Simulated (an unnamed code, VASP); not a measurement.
# MgZnTe2: VASP beside the unnamed code

Contents of POSCAR:

```
MgZnTe2
1.0
    4.6769575008      0.0000000000      0.0000000000
    0.0000000000      4.6769575008      0.0000000000
    0.0000000000      0.0000000000      6.6914383446
Mg Te Zn
1 2 1
Direct
    0.0000000000      0.0000000000      0.0000000000
    0.0000000000      0.5000000000      0.2651868654
    0.5000000000      0.0000000000      0.7348131346
    0.5000000000      0.5000000000      0.5000000000
```

INCAR.step1

```
  PREC = Accurate
  ENCUT = 520
  ISMEAR = 0
  SIGMA = 0.01
  LREAL = False
  LASPH = True
  NELM = 100
  NBANDS = 21
  GGA = PE
  ALGO = Normal
  EDIFF = 1E-4
  LWAVE = True
  LCHARG = False
```

Contents of INCAR.step2:

```
  PREC = Accurate
  ENCUT = 520
  EDIFF = 1E-6
  ISMEAR = 0
  SIGMA = 0.01
  LREAL = False
  LASPH = True
  NELM = 100
  ALGO = Normal
  ISIF = 2
  LWAVE = False
  LCHARG = False
  METAGGA = R2SCAN
  LMIXTAU = True
  NBANDS = 21
  ISTART = 1
```

KPOINTS

```
Automatic mesh
0
Gamma
  6 6 4
```

Input for the unnamed code:

```yaml
crystal:
  lattice:
    - [4.6769575008, 0.0, 0.0]
    - [0.0, 4.6769575008, 0.0]
    - [0.0, 0.0, 6.6914383446]
  atoms:
    - { symbol: Mg, position: [0.0, 0.0, 0.0] }
    - { symbol: Te, position: [0.0, 0.5, 0.2651868654] }
    - { symbol: Zn, position: [0.5, 0.5, 0.5] }
    - { symbol: Te, position: [0.5, 0.0, 0.7348131346] }
kpoints:
  mp_grid: { grid: [6, 6, 4] }
  band_path:
    path:
      - [0.0, 0.0, 0.0]
      - [0.0, 0.5, 0.0]
      - [0.5, 0.5, 0.0]
      - [0.0, 0.0, 0.5]
      - [0.0, 0.5, 0.5]
      - [0.5, 0.5, 0.5]
    npoints: 1
hamiltonian:
  xc: r2scan
scf:
  occupations: { method: fixed }
  n_extra_bands: 5
output:
  forces: true
  stress: true
  eigenvalues: true
```

Change from the starting cell: hydrostatic strain +5.5%.

Alike in both runs: task single point; functional r2SCAN; k mesh 6 × 6 × 4; no spin polarisation.

```csv
,VASP,unnamed code
version,VASP 6.6.1,unnamed code
potentials or method,"VASP PAW PBE potentials, release 64 (Mg, Te, Zn)","plane waves, PAW"
plane-wave cutoff (eV),520,500
occupations,"gaussian, width 0.01 eV",fixed
valence electrons in the cell,26,54
```

VASP gave:

* gap on the k mesh at the Fermi level (eV): 1.50
* pressure (GPa): -4.9
* rms of the force components (eV/Å): 0.007

Q: Which values does the unnamed code return?

A: gap on the k mesh at the Fermi level (eV): 1.51; pressure (GPa): -4.9; rms of the force components (eV/Å): 0.000.

VASP's potentials were made for PBE, not for r2SCAN. VASP's potentials hold 26 valence electrons a cell and the unnamed code's 54, so a difference there can come from the potentials and not from the codes.

Neither program's run includes spin-orbit coupling.
